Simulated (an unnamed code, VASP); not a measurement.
# I in VASP and in the unnamed code

```
I
1.0
     2.53835   -3.70662    0.00000
     2.53835    3.70662    0.00000
    -1.62087    0.00000    2.38110
I
1
Direct
  0.50000 0.50000 0.50000
```

Alike in both runs: task relaxation of cell and atoms; functional PBE; k mesh 5 × 5 × 8; occupations fermi-dirac, width 0.05 eV; non-collinear spin, spin-orbit coupling.

|  | VASP | unnamed code |
| --- | --- | --- |
| version | VASP 6.6.1 | unnamed code |
| potentials or method | VASP PAW PBE potentials, release 64 (I), cutoff 600 eV | all-electron LAPW, relativistic spinors |

```tsv
	VASP	unnamed code	unnamed code less VASP
relaxed volume (Å³/atom)	52.34	52.58	+0.239
relaxed length of the cell vector where the two differ most in proportion (Å)	5.137	5.148	+0.0108
```

The unnamed code ran all-electron here, and VASP with PAW potentials.

Noted on VASP's run: the volume moved by over 15 %. Noted on the unnamed code's run: the k mesh is thin for a metal, which can move the energy by tens of meV per atom; the volume moved by over 15 %.

Run times:

- unnamed code: 6.1 min of wall time on 1 thread of an Arm Neoverse V2, started by `dft run input.yaml --threads 1 --pin off --max-ram 3072MiB --backend cpu --events-out ev --progress --plain --runs-dir out`.

Each run was timed once on a shared host, so it is rough. The unnamed code's time covers its whole relaxation, of 12 steps. The unnamed code was a development build. These times show the scale of the cost.
